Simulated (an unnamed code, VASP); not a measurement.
**Two plane-wave programs on Zr**

```
CELL_PARAMETERS angstrom
-1.78954 1.78954 1.78954
1.78954 -1.78954 1.78954
1.78954 1.78954 -1.78954
ATOMIC_POSITIONS crystal
Zr 0.00000 0.00000 0.00000
```

Alike in both runs: functional PBE; k mesh 12 × 12 × 12; occupations fermi-dirac, width 0.1 eV; no spin polarisation.

The unnamed code relaxed the structure, and its values are those at the end. VASP's run is a single point on that final structure, the one shown.

|  | VASP | unnamed code |
| --- | --- | --- |
| version | VASP 6.6.1 | unnamed code |
| potentials or method | VASP PAW PBE potentials, release 64 (Zr_sv) | plane waves (420 eV) with PAW, scalar-relativistic |
| plane-wave cutoff (eV) | 500 | 420 |
| valence electrons in the cell | 12 | 12 |

|  | VASP | unnamed code | unnamed code less VASP |
| --- | --- | --- | --- |
| pressure (GPa) | 0.0 | 0.0 | -0.05 |

Time and hardware:

|  | unnamed code | VASP |
| --- | --- | --- |
| wall time | 6.4 s | not given |
| run on | 1 thread | 1 core |
| processor | Intel Xeon Platinum 8259CL (Skylake/Cascade Lake) | Intel Xeon 8259CL |
| launch command | `dft run input.yaml --threads 1 --pin off --max-ram 3584MiB --backend cpu --events-out ev --progress --plain --runs-dir out` | `mpirun -np 1 vasp_std > vasp.out` |

Each time is that of a single run on a shared host, so it is rough. The unnamed code's time covers its whole relaxation, of 4 steps. The unnamed code was a development build.
